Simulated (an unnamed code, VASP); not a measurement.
# Two plane-wave programs on Sn2Sb

File INCAR:

```
PREC = Accurate ; ENCUT = 600
EDIFF = 1E-7 ; ISMEAR = 0
SIGMA = 0.1 ; LREAL = F
LASPH = T ; NELM = 80
ALGO = Normal ; ISIF = 3
LWAVE = F ; LCHARG = F
GGA = PE ; IBRION = 2
NSW = 90 ; EDIFFG = -0.04
```

KPOINTS

```
regular mesh
0
Gamma
  6 6 4
```

POSCAR

```
Sn2Sb
1.0
    4.3003182913      0.0000000000      0.0000000000
   -2.1501591456      3.7241848846      0.0000000000
    0.0000000000      0.0000000000      4.6432008128
Sn Sb
2 1
Direct
    0.3333333333      0.6666666667      0.5000000000
    0.6666666667      0.3333333333      0.5000000000
    0.0000000000      0.0000000000      0.0000000000
```

Input for the unnamed code:

```yaml
crystal:
  lattice:
    - [4.3003182913, 0.0, 0.0]
    - [-2.1501591456, 3.7241848846, 0.0]
    - [0.0, 0.0, 4.6432008128]
  atoms:
    - { symbol: Sn, position: [0.3333333333, 0.6666666667, 0.5] }
    - { symbol: Sn, position: [0.6666666667, 0.3333333333, 0.5] }
    - { symbol: Sb, position: [0.0, 0.0, 0.0] }
basis:
  ecutwfc: 420
kpoints:
  mp_grid: { grid: [6, 6, 4] }
hamiltonian:
  xc: pbe
scf:
  occupations: { method: gaussian, width: 0.1 }
  lower_state_search: "off"
output:
  forces: true
  stress: true
  eigenvalues: true
relax:
  adjacent_minimum: "off"
  f_tol: 0.04
  max_steps: 70
  cell: { stress_tol: 0.4 }
```

Alike in both runs: task relaxation of cell and atoms; functional PBE; k mesh 6 × 6 × 4; occupations gaussian, width 0.1 eV; no spin polarisation.

|  | VASP | unnamed code |
| --- | --- | --- |
| version | VASP 6.6.1 | unnamed code |
| potentials or method | VASP PAW PBE potentials, release 64 (Sn_d, Sb) | scalar-relativistic, plane waves, PAW |
| plane-wave cutoff (eV) | 600 | 420 |
| valence electrons in the cell | 33 | 43 |

The unnamed code gave:

- gap on the k mesh at the Fermi level, each at its own relaxed structure (eV): none
- relaxed volume (Å³/atom): 27.80
- relaxed length of the cell vector where the two differ most in proportion (Å): 3.448

**Question.** Which values does VASP return?

**Answer.** gap on the k mesh at the Fermi level, each at its own relaxed structure (eV): none; relaxed volume (Å³/atom): 27.71; relaxed length of the cell vector where the two differ most in proportion (Å): 3.428.

A gap of «none» marks a metal or a gap that the smearing closes. VASP's potentials hold 33 valence electrons a cell and the unnamed code's 43, so a difference there can come from the potentials and not from the codes.

Spin-orbit coupling is off throughout.

Run times:

- unnamed code: 38 s of wall time on 1 thread of an Arm Neoverse V1, started by `dft run input.yaml --threads 1 --pin off --max-ram 2560MiB --backend cpu --events-out ev --progress --plain --runs-dir out`.

Each run was timed once on a shared host, so it is rough. The unnamed code's time covers its whole relaxation, of 14 steps. The unnamed code was a development build. These times show the scale of the cost.
